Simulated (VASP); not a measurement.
Write the native input for VASP 6.6.1 that does the following.

* Task: single point
* Functional: PBEsol
* Potentials or basis: VASP PAW PBE potentials, release 64 (Sn_d)
* Cutoff: 400 eV
* k mesh: 6 × 4 × 6
* Occupations: fermi-dirac, width 0.05 eV
* Spin: no spin polarisation
* Dipole correction: no
* Further INCAR settings: ALGO = Normal; EDIFF = 1e-06; NBANDS = 36

The structure of Sn lies in POSCAR:

```
Sn
1.0
    3.2697510000     -3.2697510000      0.0000000000
    0.0000000000      0.0000000000      6.5395030000
   -3.2697510000     -3.2697510000      0.0000000000
Sn
4
Direct
    0.0000000000      0.0000000000      0.0000000000
    0.0000000000      0.2500000000      0.5000000000
    0.5000000000      0.5000000000      0.5000000000
    0.5000000000      0.7500000000      0.0000000000
```

This isn't the form of Sn at room conditions, which is tetragonal (white tin).

These files were run (other wordings do the same):

INCAR

```
SYSTEM = Sn
  PREC = Accurate
  ENCUT = 400
  EDIFF = 1E-6
  ISMEAR = -1
  SIGMA = 0.05
  LREAL = .FALSE.
  LASPH = .TRUE.
  NELM = 120
  ALGO = Normal
  ISIF = 2
  LWAVE = .FALSE.
  LCHARG = .TRUE.
  GGA = PS
  LELF = .TRUE.
  LVHAR = .TRUE.
  NBANDS = 36
  GGA_COMPAT = .FALSE.
```

KPOINTS

```
regular mesh
0
G
  6 4 6
  0 0 0
```

Potentials or basis: VASP PAW PBE potentials, release 64 (Sn_d).

Command:

```bash
$ cat potpaw_PBE.64/Sn_d/POTCAR > POTCAR
$ mpirun -np 1 vasp_std > vasp.out
```

Results of the run:

| Quantity | Value |
| --- | --- |
| Pressure | 0.0 GPa |
| Band gap on the k mesh | zero (bands 28 and 29 overlap by 0.19 eV) |

Caveat: the PAW data sets were made with another functional, which shifts forces and pressure a little; spin-orbit coupling is left out, which moves the levels of the heavy elements.

Wall time 88 s on 1 thread of Intel Xeon 8481C, on a shared host, peak memory 0.23 GiB.
